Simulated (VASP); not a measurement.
Write the native input for VASP 6.6.1 that does the following.

* Task: single point
* Functional: PBE
* Potentials or basis: VASP PAW PBE potentials, release 64 (Al)
* Cutoff: 400 eV
* k mesh: 18 × 18 × 18
* Occupations: gaussian, width 0.1 eV
* Spin: no spin polarisation
* Dipole correction: no
* k mesh for the DOS: 27 × 27 × 27
* Occupations for the DOS: tetrahedron
* Further INCAR settings: ALGO = Normal; EDIFF = 1e-06

The system is Al.

```xyz
1
Lattice="0.0000 2.0206 2.0206 2.0206 0.0000 2.0206 2.0206 2.0206 0.0000" Properties=species:S:1:pos:R:3 pbc="T T T"
Al    0.0000    0.0000    0.0000
```

The input as run:

POSCAR

```
Al
1.0
    0.0000000000      2.0205770769      2.0205770769
    2.0205770769      0.0000000000      2.0205770769
    2.0205770769      2.0205770769      0.0000000000
Al
1
Direct
    0.0000000000      0.0000000000      0.0000000000
```

INCAR.step1

```
PREC = Accurate
ENCUT = 400
EDIFF = 1E-6
ISMEAR = 0
SIGMA = 0.1
LREAL = False
LASPH = True
NELM = 120
ALGO = Normal
ISIF = 2
LWAVE = False
LCHARG = True
GGA = PE
NBANDS = 8
GGA_COMPAT = False
NEDOS = 2001
LORBIT = 11
```

KPOINTS.step1

```
regular mesh
0
Gamma
  18 18 18
```

INCAR.step2

```
PREC = Accurate
ENCUT = 400
EDIFF = 1E-6
ISMEAR = -5
SIGMA = 0.1
LREAL = False
LASPH = True
NELM = 120
ALGO = Normal
ISIF = 2
LWAVE = False
LCHARG = False
GGA = PE
LORBIT = 10
NEDOS = 1001
ICHARG = 11
GGA_COMPAT = False
```

KPOINTS.step2

```
regular mesh
0
Gamma
  27 27 27
```

Potentials or basis: VASP PAW PBE potentials, release 64 (Al).

Command:

```sh
$ cat potpaw_PBE.64/Al/POTCAR > POTCAR
$ cp INCAR.step1 INCAR
$ cp KPOINTS.step1 KPOINTS
$ mpirun -np 1 vasp_std > vasp.out
$ cp INCAR.step2 INCAR
$ cp KPOINTS.step2 KPOINTS
$ mpirun -np 1 vasp_std > vasp.out
```

Results of the run:

```yaml
Valence_electrons_inside_the_program's_atomic_spheres: Al 0.77
```

Run time: 34 s on 1 thread of Intel Xeon 8481C, on a shared host, peak memory 0.14 GiB.
